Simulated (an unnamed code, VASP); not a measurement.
## CsI in VASP and in the unnamed code

```
Cs I
1.0
     4.66064   -0.07371   -0.07371
    -0.07371    4.51140   -0.27400
    -0.07371   -0.27400    4.51140
Cs I
1 1
Direct
  0.00000 0.01548 0.98452
  0.50000 0.48452 0.51548
```

Alike in both runs: task single point; functional PBEsol; k mesh 6 × 6 × 6; occupations gaussian, width 0.02 eV; no spin polarisation.

|  | VASP | unnamed code |
| --- | --- | --- |
| version | VASP 6.6.1 | unnamed code |
| potentials or method | VASP PAW PBE potentials, release 64 (Cs_sv, I), cutoff 520 eV | scalar-relativistic, plane waves, PAW |
| valence electrons in the cell | 16 | 26 |

VASP gave:

* gap on the k mesh at the Fermi level (eV): 3.66
* least direct gap on the mesh (eV): 3.72
* pressure (GPa): 0.1
* traceless stress, the component that is largest in VASP (GPa): 0.65
* rms of the force components (eV/Å): 0.025

Problem. What did the unnamed code give for the same quantities?

Solution. gap on the k mesh at the Fermi level (eV): 3.67; least direct gap on the mesh (eV): 3.73; pressure (GPa): 0.0; traceless stress, the component that is largest in VASP (GPa): 0.63; rms of the force components (eV/Å): 0.024.

VASP's potentials were made for PBE, not for PBEsol. Atom by atom the forces differ by 0.001 eV/Å (rms over components). VASP's potentials hold 16 valence electrons a cell and the unnamed code's 26, so a difference there can come from the potentials and not from the codes.

Neither program's run includes spin-orbit coupling.

Cost of the runs:

- unnamed code: 8.6 s of wall time on 1 thread (processor not recorded), started by `dft run input.yaml --threads 1 --pin off --max-ram 1331MiB --backend cpu --events-out ev --progress --plain --runs-dir out`.

Each time is that of a single run on a host shared with other jobs, which can slow it. A time includes anything else that the run computed. The unnamed code was a development build.
